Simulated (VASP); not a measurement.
# Al16SiN14 (a cell with a defect): single point with PBE

The system is Al16SiN14 (a cell with a defect).

```
Al N Si
1.0
     6.25951    0.00000    0.00000
    -3.12976    5.42090    0.00000
     0.00000    0.00000   10.03481
Al N Si
16 14 1
Direct
  0.32575 0.16309 0.25337
  0.16634 0.33578 0.50125
  0.33057 0.17177 0.75649
  0.15926 0.33087 0.00641
  0.32913 0.66517 0.25449
  0.21231 0.86948 0.51848
  0.33129 0.66131 0.75616
  0.17899 0.83990 0.00204
  0.81772 0.15965 0.25515
  0.65889 0.32354 0.51257
  0.83883 0.16886 0.75327
  0.64983 0.30835 0.99359
  0.81846 0.64755 0.18067
  0.66064 0.84237 0.51590
  0.83808 0.66758 0.75556
  0.65694 0.83837 0.99594
  0.34356 0.18160 0.44067
  0.15414 0.32791 0.19552
  0.32001 0.16604 0.94243
  0.16866 0.33380 0.69095
  0.33667 0.67553 0.44448
  0.32599 0.66117 0.94279
  0.17608 0.83805 0.70368
  0.82781 0.16709 0.44608
  0.63879 0.30012 0.17857
  0.83366 0.16648 0.93915
  0.66679 0.33122 0.70189
  0.65320 0.83227 0.18326
  0.82854 0.66115 0.95861
  0.66792 0.83070 0.70243
  0.86806 0.68612 0.40210
```

```yaml
Program: VASP 6.6.1
Task: single point
Functional: PBE
Potentials_or_basis: VASP PAW PBE potentials, release 64 (Al, N, Si)
Cutoff: 520 eV
k_mesh: 1 × 1 × 1
Occupations: fermi-dirac, width 0.01 eV
Spin: collinear spin
Fixed_moment: 1 μB
Dipole_correction: no
Charge: 1
Further_INCAR_settings: LREAL = Auto; ALGO = Normal; EDIFF = 1e-06; NBANDS = 86; NELECT = 121.0
```

```json
{"Largest force": "1.906 eV/Å", "Net moment": "1.00 μB per cell", "Site moments": "Al -0.00, +0.00, +0.02, -0.01, +0.04 (each value once); N +0.00, -0.00, +0.10, +0.13, +0.02 (each value once); Si +0.24 μB", "Valence electrons inside the program's atomic spheres": "Al 0.76, 0.80, 0.78, 0.75, 0.86, 0.79, 0.77, 0.83, 0.81, 0.82, 0.74 (each value once); N 3.90, 3.83, 3.88, 3.85, 3.89, 3.86, 3.91, 3.87, 3.82 (each value once); Si 1.99"}
```

Forces on the atoms (eV/Å):
```
Al  -0.456  0.197  0.147
Al   0.067  0.275 -0.272
Al   0.252 -0.094 -0.331
Al  -0.194  0.060 -0.685
Al   0.316 -0.384 -0.037
Al   0.080 -0.029 -0.511
Al   0.143  0.064 -0.362
Al  -0.476 -0.282 -0.908
Al   0.235 -0.220 -0.693
Al  -0.178 -0.401 -0.185
Al   0.014 -0.098 -0.273
Al   0.034  0.362 -0.719
Al  -0.382  0.189  0.301
Al  -0.786  0.226 -0.222
Al   0.003 -0.167 -0.279
Al   0.063  0.011 -0.535
N    0.052  0.397  1.863
N   -0.269  0.078  0.669
N    0.308 -0.139  0.360
N   -0.184  0.122  0.135
N    0.592 -0.399  1.110
N    0.142  0.063  0.454
N   -0.169  0.158  0.505
N    0.037 -0.320  0.693
N    0.805 -0.417 -0.322
N    0.128 -0.148  0.228
N   -0.296  0.243  0.350
N   -0.273  0.681 -0.341
N    0.076 -0.068  0.517
N   -0.095 -0.027  0.386
Si   0.409  0.066 -1.043
```

Wall time 2.3 min on 1 thread of Intel Xeon 8481C, with other jobs on the host, peak memory 0.56 GiB.

Caveat: the k points lie up to 1.16 Å⁻¹ apart, too coarse for converged energies, forces and pressures; the cell carries a net charge on a neutralising background, which shifts energy and pressure; the total moment is fixed, so each spin has its own Fermi level and the state may be an excited one.
